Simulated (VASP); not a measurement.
Set up this calculation in VASP 6.6.1, as the native input.

| Quantity | Value |
| --- | --- |
| Task | single point |
| Functional | HSE06 |
| Potentials or basis | VASP PAW PBE potentials, release 64 (Sr_sv, O) |
| Cutoff | 520 eV |
| k mesh | 4 × 4 × 4 |
| Occupations | fermi-dirac, width 0.05 eV |
| Spin | no spin polarisation |
| Dipole correction | no |
| Grid for exact exchange (PRECFOCK) | Normal |
| Further INCAR settings | ALGO = Normal; EDIFF = 1e-06; NBANDS = 15 |
| Share of exact exchange | 0.25 |
| Screening parameter | 0.2079 1/Å |

Crystal: SrO (rock salt type).

```
Sr O
1.0
     0.00000    2.58255    2.58255
     2.58255    0.00000    2.58255
     2.58255    2.58255    0.00000
Sr O
1 1
Direct
  0.00000 0.00000 0.00000
  0.50000 0.50000 0.50000
```

One way to write it, as run:

POSCAR

```
SrO
1.0
    0.0000000000      2.5825498098      2.5825498098
    2.5825498098      0.0000000000      2.5825498098
    2.5825498098      2.5825498098      0.0000000000
Sr O
1 1
Direct
    0.0000000000      0.0000000000      0.0000000000
    0.5000000000      0.5000000000      0.5000000000
```

INCAR.step1

```
PREC     = Accurate       # precision mode
ENCUT    = 520            # plane-wave cutoff, eV
EDIFF    = 1E-5           # SCF threshold, eV
ISMEAR   = -1             # smearing method
SIGMA    = 0.05           # smearing width, eV
LREAL    = False          # projectors in reciprocal space
LASPH    = True           # aspherical terms in the spheres
NELM     = 80             # most SCF steps
ALGO     = Normal         # electronic algorithm
ISIF     = 2              # what is computed and relaxed
LWAVE    = True           # write WAVECAR
GGA      = PE             # functional
NBANDS   = 15             # bands
```

INCAR.step2

```
PREC     = Accurate       # precision mode
ENCUT    = 520            # plane-wave cutoff, eV
EDIFF    = 1E-6           # SCF threshold, eV
ISMEAR   = -1             # smearing method
SIGMA    = 0.05           # smearing width, eV
LREAL    = False          # projectors in reciprocal space
LASPH    = True           # aspherical terms in the spheres
NELM     = 80             # most SCF steps
ALGO     = Normal         # electronic algorithm
ISIF     = 2              # what is computed and relaxed
LWAVE    = False          # write WAVECAR
LCHARG   = True           # write CHGCAR
GGA      = PE             # functional
LHFCALC  = True           # exact exchange
HFSCREEN = 0.2079         # screening, 1/A
PRECFOCK = Normal       
LELF     = True           # ELF
LVHAR    = True         
ISTART   = 1            
NBANDS   = 15             # bands
```

KPOINTS

```
Automatic mesh
0
Gamma
  4 4 4
```

Potentials or basis: VASP PAW PBE potentials, release 64 (Sr_sv, O).

Run with:

```bash
$ cat potpaw_PBE.64/Sr_sv/POTCAR potpaw_PBE.64/O/POTCAR > POTCAR
$ cp INCAR.step1 INCAR
$ mpirun -np 1 vasp_std > vasp.out
$ cp INCAR.step2 INCAR
$ mpirun -np 1 vasp_std > vasp.out
```

Results of the run:

The pressure is -0.1 GPa and the band gap on the k mesh is 4.74 eV (least direct gap 4.85 eV).

Caveat: the k points lie up to 0.53 Å⁻¹ apart; the PAW data sets were made with another functional, which shifts forces and pressure a little.

It took 2.7 min on 1 thread of Intel(R) Xeon(R) 6975P-C (Granite Rapids), on a shared host, peak memory 0.26 GiB.
